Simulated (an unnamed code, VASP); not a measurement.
# One calculation of Lu2SiF3, two programs

```
Lu Si F
1.0
     3.23909    0.00000    0.00000
     0.00000    3.23909    0.00000
     0.00000    0.00000    9.77711
Lu Si F
2 1 3
Direct
  0.50000 0.50000 0.27852
  0.50000 0.50000 0.72148
  0.50000 0.50000 0.00000
  0.00000 0.00000 0.74027
  0.00000 0.00000 0.25973
  0.00000 0.00000 0.50000
```

Change from the starting cell: species swapped into the Li3Tl2Cd type (P4/mmm, No. 123).

Alike in both runs: functional PBE; k mesh 12 × 12 × 4; occupations gaussian, width 0.1 eV; no spin polarisation.

The unnamed code relaxed the structure, and its values are those at the end. VASP's run is a single point on that final structure, the one shown.

```csv
,VASP,unnamed code
version,VASP 6.6.1,unnamed code
potentials or method,"VASP PAW PBE potentials, release 64 (Lu, Si, F)","scalar-relativistic, plane waves, PAW"
plane-wave cutoff (eV),520,420
valence electrons in the cell,75,75
```

The unnamed code gave:

| Property | Result |
| --- | --- |
| gap on the k mesh at the Fermi level (eV) | none |
| pressure (GPa) | 0.0 |
| rms of the force components (eV/Å) | 0.001 |

Problem. What did VASP give for the same quantities?

Solution. gap on the k mesh at the Fermi level (eV): none; pressure (GPa): -0.6; rms of the force components (eV/Å): 0.008.

A gap of «none» marks a metal or a gap that the smearing closes.

Neither program's run includes spin-orbit coupling.

Time and hardware:

- unnamed code: 127 s of wall time on 1 thread of an Intel Xeon Platinum 8488C (Sapphire Rapids), started by `dft run input.yaml --threads 1 --pin off --max-ram 2560MiB --backend cpu --events-out ev --progress --plain --runs-dir out`.

Each time is that of a single run on a shared host, so it is rough. The unnamed code's time covers its whole relaxation, of 5 steps. The unnamed code was a development build. These times show the scale of the cost.
